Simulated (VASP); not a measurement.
# ZrB2 (P6/mmm) in VASP: settings compared, part 2 of 2

VASP 6.6.1. Earlier steps stand in the parts before.

## (4) Relaxation of shape and atoms at fixed volume, r2SCAN (10.69 Å³/atom)

This run uses another cell than the first one, of 10.69 Å³/atom.

Input file POSCAR:

```
ZrB2
1.0
    3.2094541771      0.0000000000      0.0000000000
   -1.6047270885      2.7794688496      0.0000000000
    0.0000000000      0.0000000000      3.5961596949
Zr B
1 2
Direct
    0.0000000000      0.0000000000      0.0000000000
    0.3333333333      0.6666666667      0.5000000000
    0.6666666667      0.3333333333      0.5000000000
```

Input file INCAR.step1:

```
SYSTEM = ZrB2
ALGO = Normal ; EDIFF = 1E-4
ENCUT = 600 ; GGA = PE
ISMEAR = 0 ; LASPH = .True.
LCHARG = .False. ; LREAL = .False.
LWAVE = .True. ; NELM = 60
PREC = Accurate ; SIGMA = 0.05
```

Input file INCAR.step2:

```
SYSTEM = ZrB2
ALGO = Normal ; EDIFF = 1E-7
EDIFFG = -0.01 ; ENCUT = 600
IBRION = 2 ; ISIF = 4
ISMEAR = 0 ; ISTART = 1
LASPH = .True. ; LCHARG = .False.
LMIXTAU = .True. ; LREAL = .False.
LWAVE = .False. ; METAGGA = R2SCAN
NELM = 60 ; NSW = 60
PREC = Accurate ; SIGMA = 0.05
```

Input file KPOINTS:

```
k-points
0
Gamma
  8 8 8
  0 0 0
```

Potentials or basis: VASP PAW PBE potentials, release 64 (Zr_sv, B).

Launch:

```bash
> cat potpaw_PBE.64/Zr_sv/POTCAR potpaw_PBE.64/B/POTCAR > POTCAR
> cp INCAR.step1 INCAR
> mpirun -np 1 vasp_std > vasp.out
> cp INCAR.step2 INCAR
> mpirun -np 1 vasp_std > vasp.out
```

OUTCAR:

```text
SYSTEM = ZrB2
   EDIFF = 1E-7
   EDIFFG = -0.01
   ENCUT = 600
   IBRION = 2
   ISIF = 4
   ISMEAR = 0
   ISTART = 1
   LASPH = .True.
   LREAL = .False.
   METAGGA = R2SCAN
   NELM = 60
   NSW = 60
   PREC = Accurate

 ion  position               nearest neighbor table
   1  0.000  0.000  0.000-   2 2.58   3 2.58   2 2.58   3 2.58   2 2.58   2 2.58   3 2.58   3 2.58
                             3 2.58   3 2.58   2 2.58   2 2.58
   2  0.333  0.667  0.500-   3 1.85   3 1.85   3 1.85   1 2.58   1 2.58   1 2.58   1 2.58   1 2.58
                             1 2.58
   3  0.667  0.333  0.500-   2 1.85   2 1.85   2 1.85   1 2.58   1 2.58   1 2.58   1 2.58   1 2.58
                             1 2.58

  LATTYP: Found a hexagonal cell.
 ALAT       =     3.2094541771
 C/A-ratio  =     1.1204894965

  Lattice vectors:

 A1 = (   3.2094541771,   0.0000000000,   0.0000000000)
 A2 = (  -1.6047270885,   2.7794688496,   0.0000000000)
 A3 = (   0.0000000000,   0.0000000000,   3.5961596949)

Analysis of symmetry for initial positions (statically):
=====================================================================
 Subroutine PRICEL returns:
[... 241 lines left out ...]
     11      13.6047      0.00000
     12      14.3484      0.00000
     13      14.3484      0.00000
[... 354 lines left out ...]
  band No.  band energies     occupation
      1     -40.2766      2.00000
      2     -18.0420      2.00000
      3     -17.8468      2.00000
      4     -17.4720      2.00000
      5      -0.5693      2.00000
      6       2.7408      2.00000
      7       6.3171      2.00000
      8       6.5367      2.00000
      9       7.6548      2.00000
     10      11.8186      0.00000
     11      13.5875      0.00000
     12      15.1934      0.00000
     13      15.2775      0.00000

 [... further k-points ...]

------------------------ aborting loop because EDIFF is reached ----------------------------------------

  FORCE on cell =-STRESS in cart. coord.  units (eV):
  Direction    XX          YY          ZZ          XY          YZ          ZX
  --------------------------------------------------------------------------------------
  -------------------------------------------------------------------------------------
  Total       -1.7485203     -1.7485203     -1.7510445     -0.0000000     -0.0000000      0.0000000
  in kB      -87.3271550    -87.3271550    -87.4532225     -0.0000000     -0.0000000      0.0000000
  external PRESSURE =     -87.3691775 kB  Pullay stress =       0.0000000 kB

 VOLUME and BASIS-vectors are now :
 -----------------------------------------------------------------------------
  energy-cutoff  :      600.00
  volume of cell :       32.08
      direct lattice vectors                 reciprocal lattice vectors
     3.208321382 -0.000000000  0.000000000     0.311689473  0.179954001 -0.000000000
    -1.604160691  2.778487820  0.000000000     0.000000000  0.359908002  0.000000000
     0.000000000 -0.000000000  3.598699610    -0.000000000 -0.000000000  0.277878153

 POSITION                                       TOTAL-FORCE (eV/Angst)
 -----------------------------------------------------------------------------------
      0.00000     -0.00000      3.59870        -0.000000      0.000000     -0.000000
     -0.00000      1.85233      1.79935         0.000000     -0.000000      0.000000
      1.60416      0.92616      1.79935        -0.000000      0.000000     -0.000000
 -----------------------------------------------------------------------------------
    total drift:                               -0.000000      0.000000      0.000000

  FREE ENERGIE OF THE ION-ELECTRON SYSTEM (eV)
  ---------------------------------------------------
  free  energy   TOTEN  =       -40.6003602165 eV

  energy  without entropy=      -40.5996860261  energy(sigma->0) =      -40.60002312

 reached required accuracy - stopping structural energy minimisation
```

OSZICAR.step1:

```text
N       E                     dE             d eps       ncg     rms          rms(c)
DAV:   1     0.122244631994E+03    0.12224E+03   -0.10734E+04  1300   0.154E+03
DAV:   2    -0.208690623286E+02   -0.14311E+03   -0.13808E+03  1466   0.352E+02
DAV:   3    -0.274292050941E+02   -0.65601E+01   -0.64608E+01  2090   0.649E+01
DAV:   4    -0.275893177022E+02   -0.16011E+00   -0.16004E+00  1653   0.940E+00
DAV:   5    -0.275924679296E+02   -0.31502E-02   -0.31501E-02  2019   0.113E+00    0.196E+01
DAV:   6    -0.249705203744E+02    0.26219E+01   -0.80188E+00  1575   0.194E+01    0.779E+00
DAV:   7    -0.249466933545E+02    0.23827E-01   -0.81228E-01  1995   0.587E+00    0.288E+00
DAV:   8    -0.249462433307E+02    0.45002E-03   -0.73984E-02  1571   0.253E+00    0.728E-01
DAV:   9    -0.249445284273E+02    0.17149E-02   -0.12083E-02  1752   0.900E-01    0.132E-01
DAV:  10    -0.249445146777E+02    0.13750E-04   -0.75029E-04  1684   0.256E-01
   1 F= -.24944515E+02 E0= -.24944127E+02  d E =-.775720E-03
```

Wall time 2.1 min (1 thread of AMD EPYC 9R45 (Zen 5), shared host); peak memory 0.16 GiB.

What came out:

| Property | Result |
| --- | --- |
| Free energy | -40.6004 eV |
| Energy gained by relaxing | 0.0 meV/atom |
| Ionic steps | 2 |
| Pressure after relaxing | -8.7 GPa |
| Band gap on the k mesh | zero (bands 9 and 10 overlap by 0.67 eV) |

Final structure:
```
CELL_PARAMETERS angstrom
3.20832 0.00000 0.00000
-1.60416 2.77849 0.00000
0.00000 0.00000 3.59870
ATOMIC_POSITIONS crystal
Zr 0.00000 0.00000 0.00000
B 0.33333 0.66667 0.50000
B 0.66667 0.33333 0.50000
```

Caveat: the PAW data sets were made with another functional, which shifts forces and pressure a little.

## (5) Overview

| level | cell | gap on the mesh (eV) | pressure (GPa) |
| --- | --- | --- | --- |
| r2SCAN | relaxed from a = 3.190, b = 3.190, c = 3.570 Å, angles 90.0, 90.0, 120.0°, 3 atoms | none | -4.5 |
| r2SCAN+rVV10 | relaxed from a = 3.207, b = 3.207, c = 3.588 Å, angles 90.0, 90.0, 120.0°, 3 atoms | none | -8.7 |
| r2SCAN | relaxed from a = 3.209, b = 3.209, c = 3.596 Å, angles 90.0, 90.0, 120.0°, 3 atoms | none | -8.7 |

Alike in all rows: task relaxation of shape and atoms at fixed volume; potentials or basis VASP PAW PBE potentials, release 64 (Zr_sv, B); no spin polarisation; k mesh 8 × 8 × 8; cutoff (eV) 600; smearing gaussian 0.05 eV.

Caveats: the PAW data sets were made with another functional, which shifts forces and pressure a little.

Absolute energies hang on the potentials; compare differences alone.
